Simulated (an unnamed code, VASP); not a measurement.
# Bi in VASP and in the unnamed code

```
CELL_PARAMETERS angstrom
4.62802 0.00000 0.00000
-2.31401 4.00799 0.00000
0.00000 0.00000 12.06100
ATOMIC_POSITIONS crystal
Bi 0.33333 0.66667 0.25000
Bi 0.66667 0.33333 0.75000
```

Change from the starting cell: volume scaled by 1.06, PAW files.

Alike in both runs: task electric field gradients; functional PBE; k mesh 9 × 9 × 3; occupations fermi-dirac, width 0.03 eV; no spin polarisation.

|  | VASP | unnamed code |
| --- | --- | --- |
| version | VASP 6.6.1 | unnamed code |
| potentials or method | VASP PAW PBE potentials, release 64 (Bi_d) | PAW with the unnamed code's default frozen-core files, scalar-relativistic |
| plane-wave cutoff (eV) | 520 | 420 |
| valence electrons in the cell | 30 | 30 |

```tsv
	VASP	unnamed code	unnamed code less VASP
pressure (GPa)	-3.0	-3.0	+0.02
traceless stress, the component that is largest in VASP (GPa)	2.70	2.70	+0.001
size of Vzz on the site where it differs most (V/Å²)	144.9	141.0	-3.91
```

Spin-orbit coupling is off throughout.

Run times:

- unnamed code: 4.8 s of wall time on 1 thread of an Intel Xeon Platinum 8488C (Sapphire Rapids), started by `dft run input.yaml --threads 1 --pin off --max-ram 3072MiB --backend cpu --events-out ev --progress --plain --runs-dir out`.

Each time is that of a single run on a host shared with other jobs, which can slow it. A run may also have computed things that aren't shown. The unnamed code was a development build. These times show the scale of the cost.
